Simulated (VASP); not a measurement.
Set up this calculation in VASP 6.6.1, as the native input.

```yaml
Task: relaxation of shape and atoms at fixed volume
Functional: PBE
Potentials_or_basis: VASP PAW PBE potentials, release 64 (Zn, S)
Cutoff: 600 eV
k_mesh: 12 × 12 × 4
Occupations: gaussian, width 0.02 eV
Spin: no spin polarisation
Dipole_correction: no
Further_INCAR_settings: ALGO = Normal; EDIFF = 1e-07; IBRION = 2; EDIFFG = -0.01; NSW = 50; ISIF = 4
```

The structure of ZnS lies in POSCAR:

```
ZnS
1.0
    3.8848122533      0.0000000000      0.0000000000
   -1.9424061267      3.3643461003      0.0000000000
    0.0000000000      0.0000000000     12.7148887007
Zn S
4 4
Direct
    0.0000000000      0.0000000000      0.0000503385
    0.0000000000      0.0000000000      0.5000503385
    0.3333333333      0.6666666667      0.2500245045
    0.6666666667      0.3333333333      0.7500245045
    0.0000000000      0.0000000000      0.1872897063
    0.0000000000      0.0000000000      0.6872897063
    0.3333333333      0.6666666667      0.4376354507
    0.6666666667      0.3333333333      0.9376354507
```

One way to write it, as run:

INCAR

```
  PREC = Accurate
  ENCUT = 600
  EDIFF = 1E-7
  ISMEAR = 0
  SIGMA = 0.02
  LREAL = F
  LASPH = T
  NELM = 60
  ALGO = Normal
  ISIF = 4
  LWAVE = F
  LCHARG = F
  GGA = PE
  IBRION = 2
  NSW = 50
  EDIFFG = -0.01
  KPAR = 4
```

KPOINTS

```
Automatic mesh
0
Gamma
  12 12 4
```

Potentials or basis: VASP PAW PBE potentials, release 64 (Zn, S).

Command:

```bash
$ cat potpaw_PBE.64/Zn/POTCAR potpaw_PBE.64/S/POTCAR > POTCAR
$ mpirun -np 4 vasp_std > vasp.out
```

Results of the run:

```
Pressure after relaxing : -1.8 GPa
Band gap on the k mesh  : 1.92 eV
```

It took 3.5 min on 4 MPI ranks on Oxide Virtual Turin-like Processor, on a shared host, peak memory 0.55 GiB a rank.
